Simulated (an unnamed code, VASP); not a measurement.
**Two plane-wave programs on Ir**

```xyz
3
Lattice="4.3509 0.0000 0.0000 -2.1754 3.7679 0.0000 0.0000 0.0000 2.6799" Properties=species:S:1:pos:R:3 pbc="T T T"
Ir    0.0000    0.0000    0.0000
Ir    0.0000    2.5120    1.3400
Ir    2.1754    1.2560    1.3400
```

Alike in both runs: functional r2SCAN; k mesh 12 × 12 × 16; occupations gaussian, width 0.1 eV; no spin polarisation.

The unnamed code relaxed the structure, and its values are those at the end. VASP's run is a single point on that final structure, the one shown.

|  | VASP | unnamed code |
| --- | --- | --- |
| version | VASP 6.6.1 | unnamed code |
| potentials or method | VASP PAW PBE potentials, release 64 (Ir) | scalar-relativistic, plane waves, PAW |
| plane-wave cutoff (eV) | 520 | 500 |
| valence electrons in the cell | 27 | 51 |

```tsv
	VASP	unnamed code	unnamed code less VASP
gap on the k mesh at the Fermi level (eV)	none	none	-
pressure (GPa)	2.3	0.0	-2.28
```

VASP's potentials were made for PBE, not for r2SCAN. A gap of «none» marks a metal or a gap that the smearing closes. VASP's potentials hold 27 valence electrons a cell and the unnamed code's 51, so a difference there can come from the potentials and not from the codes.

Neither program's run includes spin-orbit coupling.

Cost of the runs:

|  | unnamed code | VASP |
| --- | --- | --- |
| wall time | 57 s | not given |
| run on | 1 thread | 1 core |
| processor | virtual AMD Turin (Zen 5) | virtual AMD Turin |
| launch command | `dft run input.yaml --threads 1 --pin off --max-ram 2560MiB --backend cpu --events-out ev --progress --plain --runs-dir out` | `mpirun -np 1 vasp_std > vasp.out` |

Each time is that of a single run on a shared host, so it is rough. The unnamed code's time covers its whole relaxation, of 4 steps. The unnamed code was a development build.
